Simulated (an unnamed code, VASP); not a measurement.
## Two plane-wave programs on InGa2N3

File INCAR:

```
ALGO = Normal
EDIFF = 1E-8
ENCUT = 520
GGA = PS
ISIF = 2
ISMEAR = 0
LASPH = T
LCHARG = F
LEFG = T
LREAL = F
LWAVE = F
NBANDS = 66
NELM = 60
PREC = Accurate
SIGMA = 0.01
```

File KPOINTS:

```
k-points
0
Gamma
  6 6 6
```

POSCAR

```
InGa2N3
1.0
    4.9530129960     -2.8568682242      0.0000000000
    4.9530129960      2.8568682242      0.0000000000
    0.0000000000      0.0000000000      5.3355942538
In Ga N
2 4 6
Direct
    0.3252227421      0.6747772579      0.9897489538
    0.6747772579      0.3252227421      0.4897489538
    0.0069945022      0.3338844487      0.9926402251
    0.6661155513      0.9930054978      0.9926402251
    0.9930054978      0.6661155513      0.4926402251
    0.3338844487      0.0069945022      0.4926402251
    0.0264767014      0.3336441488      0.3589520516
    0.6663558512      0.9735232986      0.3589520516
    0.9735232986      0.6663558512      0.8589520516
    0.3336441488      0.0264767014      0.8589520516
    0.3078788721      0.6921211279      0.3950674927
    0.6921211279      0.3078788721      0.8950674927
```

Input for the unnamed code:

```yaml
crystal:
  lattice:
    - [4.953012996, -2.8568682242, 0.0]
    - [4.953012996, 2.8568682242, 0.0]
    - [0.0, 0.0, 5.3355942538]
  atoms:
    - { symbol: In, position: [0.3252227421, 0.6747772579, 0.9897489538] }
    - { symbol: In, position: [0.6747772579, 0.3252227421, 0.4897489538] }
    - { symbol: Ga, position: [0.0069945022, 0.3338844487, 0.9926402251] }
    - { symbol: Ga, position: [0.6661155513, 0.9930054978, 0.9926402251] }
    - { symbol: Ga, position: [0.9930054978, 0.6661155513, 0.4926402251] }
    - { symbol: Ga, position: [0.3338844487, 0.0069945022, 0.4926402251] }
    - { symbol: "N", position: [0.0264767014, 0.3336441488, 0.3589520516] }
    - { symbol: "N", position: [0.6663558512, 0.9735232986, 0.3589520516] }
    - { symbol: "N", position: [0.9735232986, 0.6663558512, 0.8589520516] }
    - { symbol: "N", position: [0.3336441488, 0.0264767014, 0.8589520516] }
    - { symbol: "N", position: [0.3078788721, 0.6921211279, 0.3950674927] }
    - { symbol: "N", position: [0.6921211279, 0.3078788721, 0.8950674927] }
basis:
  ecutwfc: 420
kpoints:
  mp_grid: { grid: [6, 6, 6] }
hamiltonian:
  xc: pbesol
scf:
  occupations: { method: fixed }
output:
  forces: true
  stress: true
  eigenvalues: true
  efg: {}
  polarization: {}
checkpoint:
  read: start.run
  write: ck
  compress: false
  write_wavefunctions: false
  write_every: 100000
```

Alike in both runs: task electric field gradients; functional PBEsol; k mesh 6 × 6 × 6; no spin polarisation.

|  | VASP | unnamed code |
| --- | --- | --- |
| version | VASP 6.6.1 | unnamed code |
| potentials or method | VASP PAW PBE potentials, release 64 (In_d, Ga_d, N) | scalar-relativistic, plane waves, PAW |
| plane-wave cutoff (eV) | 520 | 420 |
| occupations | gaussian, width 0.01 eV | fixed |
| valence electrons in the cell | 108 | 108 |

VASP gave:

- gap on the k mesh at the Fermi level (eV): 1.00
- least direct gap on the mesh (eV): 1.00
- pressure (GPa): 0.0
- rms of the force components (eV/Å): 0.012
- size of Vzz on the site where it differs most (V/Å²): 3.3

**Question.** Which values does the unnamed code return?

**Answer.** gap on the k mesh at the Fermi level (eV): 1.00; least direct gap on the mesh (eV): 1.00; pressure (GPa): 0.0; rms of the force components (eV/Å): 0.000; size of Vzz on the site where it differs most (V/Å²): 2.8.

VASP's potentials were made for PBE, not for PBEsol. Atom by atom the forces differ by 0.012 eV/Å (rms over components).

How long it took:

|  | unnamed code | VASP |
| --- | --- | --- |
| wall time | 15 s | not given |
| run on | 4 threads | 1 core |
| processor | AMD EPYC 9R45 (Zen 5) | Intel Xeon Platinum 8259CL (Skylake/Cascade Lake) |
| launch command | `dft run input.yaml --threads 4 --pin off --max-ram 12288MiB --backend cpu --events-out ev --progress --plain --runs-dir out` | `mpirun -np 1 vasp_std > vasp.out` |

Each run was timed once on a shared host, so it is rough. A run may also have computed things that aren't shown. The unnamed code was a development build. These times show the scale of the cost.
